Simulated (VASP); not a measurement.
# TaN (P6/mmm) in VASP: notebook

The runs below take TaN through single point, with PBE.

Everything below comes from runs of VASP 6.6.1. Logs are shortened: lines on timing, memory, paths and dates and some standing lists are left out, and cuts for length are marked.

**1. The cell of the first run**

It takes space group P6/mmm (No. 191, hexagonal). Conventional cell: a = 5.066 Å, b = 5.066 Å, c = 2.884 Å, α = 90.00°, β = 90.00°, γ = 120.00°. Ta (site symmetry 6/mmm) has 6 N at 2.53 Å and 14 Ta at 2.88 to 3.26 Å within 3.3 Å. Ta (site symmetry -6m2) has 6 N at 2.05 Å within 2.7 Å. Within 2.7 Å of N (site symmetry mmm) lie 6 Ta at 2.05 to 2.53 Å and 4 N at 2.53 Å.

**2. Single point, PBE**

INCAR

```
SYSTEM = TaN
PREC = Accurate ; ENCUT = 700
EDIFF = 1E-6 ; ISMEAR = 0
SIGMA = 0.1 ; LREAL = .FALSE.
LASPH = .TRUE. ; NELM = 120
ALGO = Normal ; ISIF = 2
LWAVE = .FALSE. ; LCHARG = .FALSE.
GGA = PE ; NBANDS = 36
GGA_COMPAT = .FALSE.
```

KPOINTS

```
regular mesh
0
G
  12 12 12
  0 0 0
```

POSCAR

```
TaN
1.0
    5.0662272069      0.0000000000      0.0000000000
   -2.5331136035      4.3874814625      0.0000000000
    0.0000000000      0.0000000000      2.8836031589
Ta N
3 3
Direct
    0.0000000000      0.0000000000      0.0000000000
    0.3333333333      0.6666666667      0.5000000000
    0.6666666667      0.3333333333      0.5000000000
    0.5000000000      0.0000000000      0.0000000000
    0.5000000000      0.5000000000      0.0000000000
    0.0000000000      0.5000000000      0.0000000000
```

Potentials or basis: VASP PAW PBE potentials, release 64 (Ta_sv_GW, N).

Run with:

```sh
cat potpaw_PBE.64/Ta_sv_GW/POTCAR potpaw_PBE.64/N/POTCAR > POTCAR
mpirun -np 1 vasp_std > vasp.out
```

OUTCAR:

```text
SYSTEM = TaN
   PREC = Accurate
   ENCUT = 700
   EDIFF = 1E-6
   ISMEAR = 0
   LREAL = .FALSE.
   LASPH = .TRUE.
   NELM = 120
   ISIF = 2
   GGA = PE

 ion  position               nearest neighbor table
   1  0.000  0.000  0.000-   5 2.53   5 2.53   4 2.53   4 2.53   6 2.53   6 2.53   3 3.26   3 3.26
                             2 3.26   2 3.26   2 3.26   3 3.26   2 3.26   3 3.26   2 3.26   3 3.26
   2  0.333  0.667  0.500-   6 2.05   6 2.05   4 2.05   4 2.05   5 2.05   5 2.05   3 2.92   3 2.92
                             3 2.92   1 3.26   1 3.26   1 3.26   1 3.26   1 3.26   1 3.26
   3  0.667  0.333  0.500-   6 2.05   6 2.05   4 2.05   4 2.05   5 2.05   5 2.05   2 2.92   2 2.92
                             2 2.92   1 3.26   1 3.26   1 3.26   1 3.26   1 3.26   1 3.26
   4  0.500  0.000  0.000-   2 2.05   3 2.05   2 2.05   3 2.05   1 2.53   1 2.53
   5  0.500  0.500  0.000-   2 2.05   3 2.05   2 2.05   3 2.05   1 2.53   1 2.53
   6  0.000  0.500  0.000-   2 2.05   3 2.05   2 2.05   3 2.05   1 2.53   1 2.53

  LATTYP: Found a hexagonal cell.
 ALAT       =     5.0662272069
 C/A-ratio  =     0.5691815707

  Lattice vectors:

 A1 = (   5.0662272069,   0.0000000000,   0.0000000000)
 A2 = (  -2.5331136035,   4.3874814625,   0.0000000000)
 A3 = (   0.0000000000,   0.0000000000,   2.8836031589)

Analysis of symmetry for initial positions (statically):
=====================================================================
 Subroutine PRICEL returns:
 Original cell was already a primitive cell.

 Routine SETGRP: Setting up the symmetry group for a
 hexagonal supercell.

 Subroutine GETGRP returns: Found 24 space group operations
 (whereof 24 operations were pure point group operations)
 out of a pool of 24 trial point group operations.

The static configuration has the point symmetry D_6h.

Analysis of symmetry for dynamics (positions and initial velocities):
=====================================================================
 Subroutine PRICEL returns:
 Original cell was already a primitive cell.

 Routine SETGRP: Setting up the symmetry group for a
 hexagonal supercell.

 Subroutine GETGRP returns: Found 24 space group operations
 (whereof 24 operations were pure point group operations)
 out of a pool of 24 trial point group operations.

The dynamic configuration has the point symmetry D_6h.

 Subroutine INISYM returns: Found 24 space group operations
 (whereof 24 operations are pure point group operations),
 and found     1 'primitive' translations

[... 102 lines left out ...]
   EDIFF  = 0.1E-05   stopping-criterion for ELM
   LREAL  =      F    real-space projection
   EDIFFG = 0.1E-04   stopping-criterion for IOM
   NSW    =      0    number of steps for IOM
   IBRION =     -1    ionic relax: 0-MD 1-quasi-New 2-CG
   NFREE  =      0    steps in history (QN), initial steepest desc. (CG)
   ISIF   =      2    stress and relaxation
   ISYM   =      2    0-nonsym 1-usesym 2-fastsym
   POTIM  = 0.5000    time-step for ionic-motion
   TEBEG  =    0.0;   TEEND  =   0.0 temperature during run
   PSTRESS=    0.0 pullay stress
   NELECT =      54.0000    total number of electrons
   NUPDOWN=      -1.0000    fix difference up-down
   EMIN   =  10.00;   EMAX   =-10.00  energy-range for DOS
   EFERMI =   0.00;   METHOD = LEGACY
   ISMEAR =     0;   SIGMA  =   0.10  broadening in eV -4-tet -1-fermi 0-gaus
   EFERMI_NEDOS =   21; number of points for ismear=-14 and -15
   IALGO  =     38    algorithm
   IMIX   =      4    mixing-type and parameters
     AMIX     =   0.40;   BMIX     =  1.00
     AMIX_MAG =   1.60;   BMIX_MAG =  1.00
  volume/ion in A,a.u.               =      10.68        72.09
  Fermi-wavevector in a.u.,A,eV,Ry     =   1.546183  2.921862 32.527208  2.390682
  Thomas-Fermi vector in A             =   2.651456
   LORBIT       =      0    0 simple, 1 ext, 2 COOP (PROOUT), +10 PAW based schemes
   GGA     = PE    functional components
   LHFCALC =     F    Hartree Fock is set to
   AEXX    =    0.0000 exact exchange contribution
   IVDW    =     0    specifies the selected vdW correction
   LEPSILON=     F    determine dielectric tensor
   LRPA    =     F    only Hartree local field effects (RPA)
 non-spin polarized calculation
 Gauss-broadening in eV      SIGMA  =   0.10
  energy-cutoff  :      700.00
  volume of cell :       64.10
 maximum number of plane-waves:      2718
 NGX is ok and might be reduce to    48

 number of electron      53.9999997 magnetization

 Free energy of the ion-electron system (eV)
  ---------------------------------------------------
  ext. energy  EPLUGINS =         0.00000000
  ---------------------------------------------------
  free energy    TOTEN  =       -71.85987129 eV

  energy without entropy =      -71.85575776  energy(sigma->0) =      -71.85781452

 E-fermi :  13.0762     XC(G=0): -13.6996

 val. band max:       13.0511372052   @ k =   0.1667   0.0000   0.1667
 cond. band min:      13.1155626378   @ k =   0.2500   0.0000   0.1667
 fundamental gap:      0.0644254326
 Fermi energy:        13.0762374237

 k-point     1 :       0.0000    0.0000    0.0000
  band No.  band energies     occupation
      1     -56.1286      2.00000
      2     -56.0620      2.00000
      3     -55.8497      2.00000
      4     -23.1097      2.00000
      5     -23.1097      2.00000
      6     -22.6650      2.00000
[... 925 lines left out ...]
     35      17.0813      0.00000
     36      17.1209      0.00000

 [... further k-points ...]
[... 5 lines left out ...]
  --------------------------------------------------------------------------------------
  -------------------------------------------------------------------------------------
  Total       12.0599421     12.0599421     12.2196763     -0.0000000      0.0000000      0.0000000
  in kB      301.4535163    301.4535162    305.4462763     -0.0000000      0.0000000      0.0000000
  external PRESSURE =     302.7844363 kB  Pullay stress =       0.0000000 kB

 VOLUME and BASIS-vectors are now :
 -----------------------------------------------------------------------------
  energy-cutoff  :      700.00
  volume of cell :       64.10
      direct lattice vectors                 reciprocal lattice vectors
     5.066227207  0.000000000  0.000000000     0.197385541  0.113960595  0.000000000
    -2.533113603  4.387481463  0.000000000     0.000000000  0.227921191  0.000000000
     0.000000000  0.000000000  2.883603159     0.000000000  0.000000000  0.346788356

 POSITION                                       TOTAL-FORCE (eV/Angst)
 -----------------------------------------------------------------------------------
      0.00000      0.00000      0.00000        -0.000000      0.000000      0.000000
     -0.00000      2.92499      1.44180         0.000000      0.000000      0.000000
      2.53311      1.46249      1.44180         0.000000     -0.000000      0.000000
      2.53311      0.00000      0.00000        -0.000000      0.000000      0.000000
      1.26656      2.19374      0.00000        -0.000000      0.000000      0.000000
     -1.26656      2.19374      0.00000        -0.000000      0.000000      0.000000
 -----------------------------------------------------------------------------------
    total drift:                               -0.000000      0.000000     -0.000000

  FREE ENERGIE OF THE ION-ELECTRON SYSTEM (eV)
  ---------------------------------------------------
  free  energy   TOTEN  =       -71.8598712895 eV

  energy  without entropy=      -71.8557577556  energy(sigma->0) =      -71.85781452
```

Run time: 28 min. Hardware: 1 thread of AMD EPYC 7R43 (Zen 3), shared host; peak memory 0.47 GiB.

Results:

```
Free energy            : -71.8599 eV
Pressure               : 30.3 GPa
Band gap on the k mesh : zero (bands 27 and 28 overlap by 2.34 eV)
```

Stress tensor (GPa, compression positive):
```
30.15  0.00  0.00
 0.00 30.15  0.00
 0.00  0.00 30.54
```

Caveat: the cell stands under pressure; spin-orbit coupling is left out, which moves the levels of the heavy elements.

**3. Single point, PBE**

This run uses another cell than the first one, of 9.99 Å³/atom.

INCAR

```
PREC     = Accurate       # precision mode
ENCUT    = 700            # plane-wave cutoff, eV
EDIFF    = 1E-6           # SCF threshold, eV
ISMEAR   = 0              # smearing method
SIGMA    = 0.1            # smearing width, eV
LREAL    = False          # projectors in reciprocal space
LASPH    = True           # aspherical terms in the spheres
NELM     = 120            # most SCF steps
ALGO     = Normal         # electronic algorithm
ISIF     = 2              # what is computed and relaxed
LWAVE    = False          # write WAVECAR
LCHARG   = False          # write CHGCAR
GGA      = PE             # functional
NBANDS   = 36             # bands
GGA_COMPAT= False
```

KPOINTS

```
Automatic mesh
0
Gamma
  12 12 12
```

Edit POSCAR of step 2 so:

```diff
@@ -2,5 +2,5 @@
 1.0
-    5.0662272069      0.0000000000      0.0000000000
-   -2.5331136035      4.3874814625      0.0000000000
-    0.0000000000      0.0000000000      2.8836031589
+    4.9203716179      0.0000000000      0.0000000000
+   -2.4601858090      4.2611668172      0.0000000000
+    0.0000000000      0.0000000000      2.8593612121
 Ta N
```

Potentials or basis: VASP PAW PBE potentials, release 64 (Ta_sv_GW, N).

Run with:

```sh
cat potpaw_PBE.64/Ta_sv_GW/POTCAR potpaw_PBE.64/N/POTCAR > POTCAR
mpirun -np 1 vasp_std > vasp.out
```

Run time: 4.9 min. Hardware: 1 thread of Intel Xeon 6975P-C (Granite Rapids), shared host; peak memory 0.48 GiB.

Results (log left out):

- Free energy: -70.6971 eV
- Pressure: 60.6 GPa
- Band gap on the k mesh: zero (bands 27 and 28 overlap by 2.49 eV)

Stress tensor (GPa, compression positive):
```
60.44  0.00  0.00
 0.00 60.44  0.00
 0.00  0.00 60.96
```

Levels at points of the mesh, in eV from the Fermi level:
| k point | band 23 | band 24 | band 25 | band 26 | band 27 | band 28 | band 29 | band 30 | band 31 | band 32 |
| --- | --- | --- | --- | --- | --- | --- | --- | --- | --- | --- |
| (0.00, 0.00, 0.00) | -2.94 | -2.94 | -2.69 | -2.03 | -1.37 | -1.37 | 0.58 | 0.58 | 2.10 | 2.64 |
| (0.50, 0.00, 0.00) | -5.23 | -3.83 | -2.78 | -1.73 | -0.47 | 1.81 | 2.09 | 2.12 | 2.43 | 2.45 |
| (0.00, 0.00, 0.50) | -4.39 | -3.17 | -3.17 | -2.11 | 1.12 | 1.12 | 1.19 | 2.49 | 3.27 | 3.27 |
| (0.50, 0.00, 0.50) | -4.92 | -3.70 | -3.61 | -2.46 | -1.31 | 1.28 | 1.75 | 3.21 | 3.65 | 4.31 |

Caveat: the cell stands under pressure; spin-orbit coupling is left out, which moves the levels of the heavy elements.

The gap in the log of VASP goes by the Fermi energy; the results here count the filled bands.